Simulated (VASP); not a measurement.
Wanted: the native input for a VASP 6.6.1 run.

- Task: single point
- Functional: r2SCAN
- Potentials or basis: VASP PAW PBE potentials, release 64 (Ce, Ga_d, I)
- Cutoff: 520 eV
- k mesh: 3 × 3 × 3, shifted
- Occupations: gaussian, width 0.0481 eV
- Spin: no spin polarisation
- Dipole correction: no
- Further INCAR settings: ALGO = Normal; EDIFF = 1e-06; NBANDS = 44

Ce3GaI3:

```
Ce Ga I
1.0
     6.39739    0.00000    0.00000
     0.00000    6.39739    0.00000
     0.00000    0.00000    6.39739
Ce Ga I
3 1 3
Direct
  0.50000 0.50000 0.00000
  0.00000 0.50000 0.50000
  0.50000 0.00000 0.50000
  0.50000 0.50000 0.50000
  0.50000 0.00000 0.00000
  0.00000 0.50000 0.00000
  0.00000 0.00000 0.50000
```

One way to write it, as run:

POSCAR

```
Ce3GaI3
1.0
    6.3973890000      0.0000000000      0.0000000000
    0.0000000000      6.3973890000      0.0000000000
    0.0000000000      0.0000000000      6.3973890000
Ce Ga I
3 1 3
Direct
    0.5000000000      0.5000000000      0.0000000000
    0.0000000000      0.5000000000      0.5000000000
    0.5000000000      0.0000000000      0.5000000000
    0.5000000000      0.5000000000      0.5000000000
    0.5000000000      0.0000000000      0.0000000000
    0.0000000000      0.5000000000      0.0000000000
    0.0000000000      0.0000000000      0.5000000000
```

INCAR.step1

```
PREC = Accurate ; ENCUT = 520
ISMEAR = 0 ; SIGMA = 0.0481
LREAL = F ; LASPH = T
NELM = 100 ; NBANDS = 44
GGA = PE ; ALGO = Normal
EDIFF = 1E-4 ; LWAVE = T
LCHARG = F
```

INCAR.step2

```
PREC = Accurate ; ENCUT = 520
EDIFF = 1E-6 ; ISMEAR = 0
SIGMA = 0.0481 ; LREAL = F
LASPH = T ; NELM = 100
ALGO = Normal ; ISIF = 2
LWAVE = F ; LCHARG = F
METAGGA = R2SCAN ; LMIXTAU = T
NBANDS = 44 ; ISTART = 1
```

KPOINTS

```
Automatic mesh
0
Gamma
  3 3 3
  0.5 0.5 0.5
```

Potentials or basis: VASP PAW PBE potentials, release 64 (Ce, Ga_d, I).

Launch:

```bash
$ cat potpaw_PBE.64/Ce/POTCAR potpaw_PBE.64/Ga_d/POTCAR potpaw_PBE.64/I/POTCAR > POTCAR
$ cp INCAR.step1 INCAR
$ mpirun -np 1 vasp_std > vasp.out
$ cp INCAR.step2 INCAR
$ mpirun -np 1 vasp_std > vasp.out
```

Results of the run:

```
Pressure               : -2.6 GPa
Band gap on the k mesh : zero (bands 35 and 36 overlap by 0.01 eV)
```

Caveat: the PAW data sets were made with another functional, which shifts forces and pressure a little; spin-orbit coupling is left out, which moves the levels of the heavy elements; the run has no spin polarisation; semilocal functionals describe open f shells poorly, which spoils levels, moments and volumes.

Wall time 24 min on 1 thread of Intel Xeon 8259CL, with other jobs on the host, peak memory 0.4 GiB.
